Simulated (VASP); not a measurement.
A run of VASP 6.6.1 is set up as follows.

INCAR

```
SYSTEM = SiO2
  ALGO = Normal
  EDIFF = 1E-6
  ENCUT = 600
  GGA = PE
  GGA_COMPAT = .False.
  ISIF = 2
  ISMEAR = 0
  LASPH = .True.
  LCHARG = .False.
  LREAL = .False.
  LWAVE = .False.
  NBANDS = 25
  NELM = 120
  PREC = Accurate
  SIGMA = 0.05
```

The input KPOINTS:

```
k-points
0
Gamma
  6 6 6
  0 0 0
```

Contents of POSCAR:

```
SiO2
1.0
   -2.5133693064      2.5133693064      3.6893905427
    2.5133693064     -2.5133693064      3.6893905427
    2.5133693064      2.5133693064     -3.6893905427
Si O
2 4
Direct
    0.0000000000      0.0000000000      0.0000000000
    0.7500000000      0.2500000000      0.5000000000
    0.9761409490      0.7287817557      0.8857348676
    0.3750000000      0.2170112748      0.3420112748
    0.7829887252      0.1250000000      0.1579887252
    0.8750000000      0.0329887252      0.6579887252
```

Potentials or basis: VASP PAW PBE potentials, release 64 (Si, O).

The run is started by

```console
$ cat potpaw_PBE.64/Si/POTCAR potpaw_PBE.64/O/POTCAR > POTCAR
$ mpirun -np 1 vasp_std > vasp.out
```

(1) Predict the largest force.

(2) What does it give for the pressure?

(3) Predict the band gap on the k mesh.

Answers

(1) 55.216 eV/Å.

(2) 32.6 GPa.

(3) 5.08 eV.

Caveat: the cell differs from its parent crystal (atom 3 (O) moved +0.450 Å towards its neighbour atom 1 (Si) at 1.626 Å); atoms lie so close that the PAW spheres overlap strongly, which falsifies energies and pressures; the stress differs along the axes, from 10 to 56 GPa; forces of over 1 eV/Å act on the atoms, so gaps and moduli don't describe the material at rest.

Cost: the PBE single point behind this (6 atoms in its input) took 8 min (wall time) on one MPI rank of virtual AMD Turin. The host was shared, so the time is rough.
